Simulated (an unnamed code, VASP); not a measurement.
**ReBi2: VASP beside the unnamed code**

File INCAR:

```
PREC = Accurate
ENCUT = 600
EDIFF = 1E-6
ISMEAR = 0
SIGMA = 0.1
LREAL = F
LASPH = T
NELM = 80
ALGO = Normal
ISIF = 3
LWAVE = F
LCHARG = F
GGA = PE
IBRION = 2
NSW = 90
EDIFFG = -0.04
```

KPOINTS

```
regular mesh
0
Gamma
  4 4 4
```

File POSCAR:

```
ReBi2
1.0
    5.5552370516      0.0000000000      0.0000000000
    0.0000000000      5.5552370516      0.0000000000
    0.0000000000      0.0000000000      5.5552370516
Re Bi
2 4
Direct
    0.0000000000      0.0000000000      0.0000000000
    0.5000000000      0.5000000000      0.5000000000
    0.2500000000      0.2500000000      0.2500000000
    0.2500000000      0.7500000000      0.7500000000
    0.7500000000      0.7500000000      0.2500000000
    0.7500000000      0.2500000000      0.7500000000
```

Input for the unnamed code:

```yaml
crystal:
  lattice:
    - [5.5552370516, 0.0, 0.0]
    - [0.0, 5.5552370516, 0.0]
    - [0.0, 0.0, 5.5552370516]
  atoms:
    - { symbol: Re, position: [0.0, 0.0, 0.0] }
    - { symbol: Re, position: [0.5, 0.5, 0.5] }
    - { symbol: Bi, position: [0.25, 0.25, 0.25] }
    - { symbol: Bi, position: [0.25, 0.75, 0.75] }
    - { symbol: Bi, position: [0.75, 0.75, 0.25] }
    - { symbol: Bi, position: [0.75, 0.25, 0.75] }
basis:
  ecutwfc: 420
kpoints:
  mp_grid: { grid: [4, 4, 4] }
hamiltonian:
  xc: pbe
scf:
  occupations: { method: gaussian, width: 0.1 }
  lower_state_search: "off"
output:
  forces: true
  stress: true
  eigenvalues: true
relax:
  adjacent_minimum: "off"
  f_tol: 0.04
  max_steps: 70
  cell: { stress_tol: 0.4 }
```

Alike in both runs: task relaxation of cell and atoms; functional PBE; k mesh 4 × 4 × 4; occupations gaussian, width 0.1 eV; no spin polarisation.

```csv
,VASP,unnamed code
version,VASP 6.6.1,unnamed code
potentials or method,"VASP PAW PBE potentials, release 64 (Re, Bi_d)","scalar-relativistic, plane waves, PAW"
plane-wave cutoff (eV),600,420
valence electrons in the cell,74,90
```

```tsv
	VASP	unnamed code	unnamed code less VASP
gap on the k mesh at the Fermi level, each at its own relaxed structure (eV)	none	none	-
relaxed volume (Å³/atom)	35.31	35.22	-0.087
relaxed length of the cell vector where the two differ most in proportion (Å)	5.961	5.957	-0.0049
```

A gap of «none» marks a metal or a gap that the smearing closes. VASP's potentials hold 74 valence electrons a cell and the unnamed code's 90, so a difference there can come from the potentials and not from the codes.

Spin-orbit coupling is off throughout. Noted on VASP's run: the volume moved by over 15 %.

Run times:

- unnamed code: 32 s of wall time on 1 thread of an Arm Neoverse V2, started by `dft run input.yaml --threads 1 --pin off --max-ram 2560MiB --backend cpu --events-out ev --progress --plain --runs-dir out`.

Each time is that of a single run on a host shared with other jobs, which can slow it. The unnamed code's time covers its whole relaxation, of 5 steps. The unnamed code was a development build. These times show the scale of the cost.
